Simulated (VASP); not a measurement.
# Na7SnBr8 (a cell with a defect) in VASP: notebook, part 2 of 2

VASP 6.6.1. The steps go on from the part before.

## 4. Single point, PBEsol

Contents of INCAR:

```
ALGO = Normal
EDIFF = 1E-6
ENCUT = 400
GGA = PS
GGA_COMPAT = False
ISIF = 2
ISMEAR = -1
LASPH = True
LCHARG = True
LELF = True
LREAL = False
LVHAR = True
LWAVE = False
NBANDS = 74
NELECT = 118.0
NELM = 120
PREC = Accurate
SIGMA = 0.05
```

Contents of KPOINTS:

```
Automatic mesh
0
Gamma
  2 2 2
  0.5 0.5 0.5
```

Contents of POSCAR:

```
Na7SnBr8
1.0
   11.8541040000      0.0000000000      0.0000000000
    0.0000000000      5.9270520000      0.0000000000
    0.0000000000      0.0000000000      5.9270520000
Br Na Sn
8 7 1
Direct
    0.2523950000      0.0176790000      0.0123710000
    0.7577430000      0.9967240000      0.0042820000
    0.9867190000      0.4938330000      0.9910070000
    0.4992240000      0.4996820000      0.9982840000
    0.0078450000      0.0027790000      0.4989270000
    0.5023830000      0.9801370000      0.5057490000
    0.2538400000      0.5040100000      0.4773890000
    0.7478520000      0.4996750000      0.5020680000
    0.9995400000      0.0034070000      0.9930290000
    0.4954510000      0.0239850000      0.9939900000
    0.2458730000      0.4975870000      0.0086310000
    0.7503930000      0.5028420000      0.0065400000
    0.2408730000      0.0143390000      0.5095650000
    0.7624390000      0.0055160000      0.5008700000
    0.0075920000      0.4974950000      0.4855500000
    0.4992170000      0.4867900000      0.5014430000
```

Potentials or basis: VASP PAW PBE potentials, release 64 (Br, Na_pv, Sn_d).

Run with:

```console
cat potpaw_PBE.64/Br/POTCAR potpaw_PBE.64/Na_pv/POTCAR potpaw_PBE.64/Sn_d/POTCAR > POTCAR
mpirun -np 1 vasp_std > vasp.out
```

OUTCAR:

```text
EDIFF = 1E-6
   ENCUT = 400
   GGA = PS
   ISIF = 2
   ISMEAR = -1
   LASPH = True
   LREAL = False
   NELECT = 118.0
   NELM = 120
   PREC = Accurate

 ion  position               nearest neighbor table
   1  0.252  0.018  0.012-
   2  0.758  0.997  0.004-
   3  0.987  0.494  0.991-
   4  0.499  0.500  0.998-  16 2.95  16 2.98
   5  0.008  0.003  0.499-  13 2.76
   6  0.502  0.980  0.506-  16 2.92  16 3.00
   7  0.254  0.504  0.477-  11 2.78  16 2.91
   8  0.748  0.500  0.502-  16 2.95
   9  1.000  0.003  0.993-
  10  0.495  0.024  0.994-
  11  0.246  0.498  0.009-   7 2.78
  12  0.750  0.503  0.007-
  13  0.241  0.014  0.510-   5 2.76
  14  0.762  0.006  0.501-
  15  0.008  0.497  0.486-
  16  0.499  0.487  0.501-   7 2.91   6 2.92   4 2.95   8 2.95   4 2.98   6 3.00

  LATTYP: Found a simple tetragonal cell.
 ALAT       =     5.9270520000
 C/A-ratio  =     2.0000000000

  Lattice vectors:

 A1 = (   0.0000000000,   5.9270520000,   0.0000000000)
 A2 = (   0.0000000000,   0.0000000000,   5.9270520000)
 A3 = (  11.8541040000,   0.0000000000,   0.0000000000)

Analysis of symmetry for initial positions (statically):
=====================================================================
 Subroutine PRICEL returns:
 Original cell was already a primitive cell.

 Routine SETGRP: Setting up the symmetry group for a
 simple tetragonal supercell.

 Subroutine GETGRP returns: Found  1 space group operations
 (whereof  1 operations were pure point group operations)
 out of a pool of 16 trial point group operations.

The static configuration has the point symmetry C_1 .

Analysis of symmetry for dynamics (positions and initial velocities):
=====================================================================
 Subroutine PRICEL returns:
 Original cell was already a primitive cell.

 Routine SETGRP: Setting up the symmetry group for a
 simple tetragonal supercell.

 Subroutine GETGRP returns: Found  1 space group operations
 (whereof  1 operations were pure point group operations)
 out of a pool of 16 trial point group operations.

The dynamic configuration has the point symmetry C_1 .

 Subroutine INISYM returns: Found  1 space group operations
 (whereof  1 operations are pure point group operations),
 and found     1 'primitive' translations

----------------------------------------------------------------------------------------

                                     Primitive cell

  volume of cell :     416.4340

  direct lattice vectors                    reciprocal lattice vectors
    11.854104000  0.000000000  0.000000000     0.084358970  0.000000000  0.000000000
     0.000000000  5.927052000  0.000000000     0.000000000  0.168717939  0.000000000
     0.000000000  0.000000000  5.927052000     0.000000000  0.000000000  0.168717939

  length of vectors
    11.854104000  5.927052000  5.927052000     0.084358970  0.168717939  0.168717939
[... 52 lines left out ...]

  Length of vectors
     0.042179485  0.084358970  0.084358970

  Shift w.r.t. Gamma in fractional coordinates (k-lattice)
     0.500000000  0.500000000  0.500000000

 Subroutine IBZKPT returns following result:
 ===========================================

 Found      4 irreducible k-points:

 Following reciprocal coordinates:
            Coordinates               Weight
  0.250000  0.250000  0.250000      2.000000
  0.250000 -0.250000  0.250000      2.000000
  0.250000 -0.250000 -0.250000      2.000000
  0.250000  0.250000 -0.250000      2.000000
   k-points           NKPTS =      4   k-points in BZ     NKDIM =      4   number of bands    NBANDS=     74
   number of dos      NEDOS =    301   number of ions     NIONS =     16
   total plane-waves  NPLWV = 128000
   dimension x,y,z NGX =    80 NGY =   40 NGZ =   40
   dimension x,y,z NGXF=   160 NGYF=   80 NGZF=   80
   ions per type =               8   7   1
   NGX,Y,Z   is equivalent  to a cutoff of  11.22, 11.22, 11.22 a.u.
   NGXF,Y,Z  is equivalent  to a cutoff of  22.44, 22.44, 22.44 a.u.
 SYSTEM =  unknown system
   PREC   = accura    normal or accurate (medium, high low for compatibility)
   ISTART =      0    job   : 0-new  1-cont  2-samecut
   ICHARG =      2    charge: 1-file 2-atom 10-const
   ISPIN  =      1    spin polarized calculation?
   LNONCOLLINEAR =      F non collinear calculations
   LSORBIT =      F    spin-orbit coupling
   LASPH  =      T    aspherical Exc in radial PAW
   ENCUT  =  400.0 eV  29.40 Ry    5.42 a.u.  19.33  9.67  9.67*2*pi/ulx,y,z
   NELM   =    120;   NELMIN=  2; NELMDL= -5     # of ELM steps
   EDIFF  = 0.1E-05   stopping-criterion for ELM
   LREAL  =      F    real-space projection
   EDIFFG = 0.1E-04   stopping-criterion for IOM
   NSW    =      0    number of steps for IOM
   IBRION =     -1    ionic relax: 0-MD 1-quasi-New 2-CG
   NFREE  =      0    steps in history (QN), initial steepest desc. (CG)
   ISIF   =      2    stress and relaxation
   ISYM   =      2    0-nonsym 1-usesym 2-fastsym
   POTIM  = 0.5000    time-step for ionic-motion
   TEBEG  =    0.0;   TEEND  =   0.0 temperature during run
   PSTRESS=    0.0 pullay stress
   NELECT =     118.0000    total number of electrons
   NUPDOWN=      -1.0000    fix difference up-down
   EMIN   =  10.00;   EMAX   =-10.00  energy-range for DOS
   EFERMI =   0.00;   METHOD = LEGACY
   ISMEAR =    -1;   SIGMA  =   0.05  broadening in eV -4-tet -1-fermi 0-gaus
   EFERMI_NEDOS =   21; number of points for ismear=-14 and -15
   IALGO  =     38    algorithm
   IMIX   =      4    mixing-type and parameters
     AMIX     =   0.40;   BMIX     =  1.00
     AMIX_MAG =   1.60;   BMIX_MAG =  1.00
  volume/ion in A,a.u.               =      26.03       175.64
  Fermi-wavevector in a.u.,A,eV,Ry     =   1.075276  2.031978 15.731318  1.156219
  Thomas-Fermi vector in A             =   2.211128
   LORBIT       =      0    0 simple, 1 ext, 2 COOP (PROOUT), +10 PAW based schemes
   GGA     = PS    functional components
   LHFCALC =     F    Hartree Fock is set to
   AEXX    =    0.0000 exact exchange contribution
   IVDW    =     0    specifies the selected vdW correction
   LEPSILON=     F    determine dielectric tensor
   LRPA    =     F    only Hartree local field effects (RPA)
 non-spin polarized calculation
  energy-cutoff  :      400.00
  volume of cell :      416.43
 maximum number of plane-waves:      7566
 NGX is ok and might be reduce to    80
   NGX = 39   NGY = 19   NGZ = 19

 number of electron     117.9999989 magnetization

 Free energy of the ion-electron system (eV)
  ---------------------------------------------------
  ext. energy  EPLUGINS =         0.00000000
  ---------------------------------------------------
  free energy    TOTEN  =       -53.85596265 eV

  energy without entropy =      -53.85596265  energy(sigma->0) =      -53.85596265

 E-fermi :   1.4018     XC(G=0):  -8.3551

 val. band max:        0.1217118432   @ k =   0.2500   0.2500  -0.2500
 cond. band min:       4.0363766835   @ k =   0.2500   0.2500  -0.2500
 fundamental gap:      3.9146648403
 Fermi energy:         1.4018347219

 k-point     1 :       0.2500    0.2500    0.2500
  band No.  band energies     occupation
      1     -21.8211      2.00000
      2     -21.8170      2.00000
      3     -21.7734      2.00000
      4     -21.4727      2.00000
      5     -21.4627      2.00000
      6     -21.4486      2.00000
[... 285 lines left out ...]
     70       7.4142      0.00000
     71       7.5609      0.00000
 [bands above 71 left out]

------------------------ aborting loop because EDIFF is reached ----------------------------------------

  FORCE on cell =-STRESS in cart. coord.  units (eV):
  Direction    XX          YY          ZZ          XY          YZ          ZX
  --------------------------------------------------------------------------------------
  -------------------------------------------------------------------------------------
  Total       -4.7050125     -6.3323665     -6.3377787      0.0381453      0.0415885     -0.0916365
  in kB      -18.1019416    -24.3629805    -24.3838032      0.1467591      0.1600066     -0.3525599
  external PRESSURE =     -22.2829084 kB  Pullay stress =       0.0000000 kB

 VOLUME and BASIS-vectors are now :
 -----------------------------------------------------------------------------
  energy-cutoff  :      400.00
  volume of cell :      416.43
      direct lattice vectors                 reciprocal lattice vectors
    11.854104000  0.000000000  0.000000000     0.084358970  0.000000000  0.000000000
     0.000000000  5.927052000  0.000000000     0.000000000  0.168717939  0.000000000
     0.000000000  0.000000000  5.927052000     0.000000000  0.000000000  0.168717939

 POSITION                                       TOTAL-FORCE (eV/Angst)
 -----------------------------------------------------------------------------------
      2.99192      0.10478      0.07332         0.131953     -0.204111     -0.127910
      8.98236      5.90763      0.02538        -0.461095      0.065571     -0.027532
     11.69667      2.92697      5.87375         0.395277      0.111836     -0.011122
      5.91785      2.96164      5.91688        -0.015257      0.133986      0.039904
      0.09300      0.01647      2.95717        -0.157104     -0.063971     -0.041899
      5.95530      5.80932      2.99760        -0.054515      0.079267     -0.107940
[... 8 lines left out ...]
      0.09000      2.94868      2.87788        -0.172704      0.044024      0.054311
      5.91777      2.88523      2.97208         0.221679      0.107264     -0.054693
 -----------------------------------------------------------------------------------
    total drift:                               -0.001774     -0.001378      0.000879

  FREE ENERGIE OF THE ION-ELECTRON SYSTEM (eV)
  ---------------------------------------------------
  free  energy   TOTEN  =       -53.8559626452 eV

  energy  without entropy=      -53.8559626452  energy(sigma->0) =      -53.85596265
```

Run time: 1.8 min. Hardware: 1 thread of Intel Xeon 8481C, shared host; peak memory 0.37 GiB.

What came out:

```yaml
Free_energy: -53.8560 eV
Largest_force: 0.467 eV/Å
```

Forces on the atoms (eV/Å):
```
Br   0.132 -0.204 -0.128
Br  -0.461  0.066 -0.028
Br   0.395  0.112 -0.011
Br  -0.015  0.134  0.040
Br  -0.157 -0.064 -0.042
Br  -0.055  0.079 -0.108
Br   0.140  0.084  0.380
Br  -0.243  0.011  0.024
Na   0.044 -0.067  0.046
Na   0.152 -0.273  0.108
Na  -0.297  0.163 -0.270
Na   0.137 -0.026 -0.044
Na   0.052 -0.105  0.007
Na   0.127 -0.060  0.026
Na  -0.173  0.044  0.054
Sn   0.222  0.107 -0.055
```

Levels at points of the mesh, in eV from the Fermi level:
| k point | band 56 | band 57 | band 58 | band 59 | band 60 | band 61 | band 62 | band 63 |
| --- | --- | --- | --- | --- | --- | --- | --- | --- |
| (0.25, 0.25, 0.25) | -1.61 | -1.56 | -1.43 | -1.28 | 2.64 | 2.78 | 2.89 | 4.13 |

Caveat: the cell carries a net charge on a neutralising background, which shifts energy and pressure; the cell is charged against a uniform background, so pressure and absolute levels hang on convention; the PAW data sets were made with another functional, which shifts forces and pressure a little; spin-orbit coupling is left out, which moves the levels of the heavy elements.
